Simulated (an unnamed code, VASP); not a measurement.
## BN: VASP beside the unnamed code

```xyz
2
Lattice="0.0000 1.9118 1.9118 1.9118 0.0000 1.9118 1.7670 1.7670 0.1448" Properties=species:S:1:pos:R:3 pbc="T T T"
B     0.0000    0.0000    0.0000
N     2.7591    2.7591    2.9763
```

Alike in both runs: task single point; functional LDA; k mesh 12 × 12 × 12; occupations gaussian, width 0.05 eV; no spin polarisation.

```csv
,VASP,unnamed code
version,VASP 6.6.1,unnamed code
potentials or method,"VASP PAW LDA potentials, release 64 (B, N)","scalar-relativistic, plane waves, PAW"
plane-wave cutoff (eV),600,520
valence electrons in the cell,8,8
```

VASP gave:

- gap on the k mesh at the Fermi level (eV): 3.97
- least direct gap on the mesh (eV): 7.51
- pressure (GPa): -19.3
- traceless stress, the component that is largest in VASP (GPa): 33.71
- rms of the force components (eV/Å): 0.382

Problem. What did the unnamed code give for the same quantities?

Solution. gap on the k mesh at the Fermi level (eV): 3.98; least direct gap on the mesh (eV): 7.52; pressure (GPa): -20.0; traceless stress, the component that is largest in VASP (GPa): 33.49; rms of the force components (eV/Å): 0.363.

The unnamed code warns that its potentials were made for another functional, while VASP's fit it. LDA's correlation is that of Perdew and Zunger in VASP and of Perdew and Wang (1992) in the unnamed code. Atom by atom the forces differ by 0.019 eV/Å (rms over components).

Time and hardware:

|  | VASP | unnamed code |
| --- | --- | --- |
| wall time | not given | 5.2 s |
| run on | 1 core | 1 thread |
| processor | Intel Xeon Platinum 8375C (Ice Lake) | Arm Neoverse N1 |
| launch command | `mpirun -np 1 vasp_std > vasp.out` | `dft run input.yaml --threads 1 --pin off --max-ram 2048MiB --backend cpu --events-out ev --progress --plain --runs-dir out` |

Each time is that of a single run on a host shared with other jobs, which can slow it. A run may also have computed things that aren't shown. The unnamed code was a development build. These times show the scale of the cost.
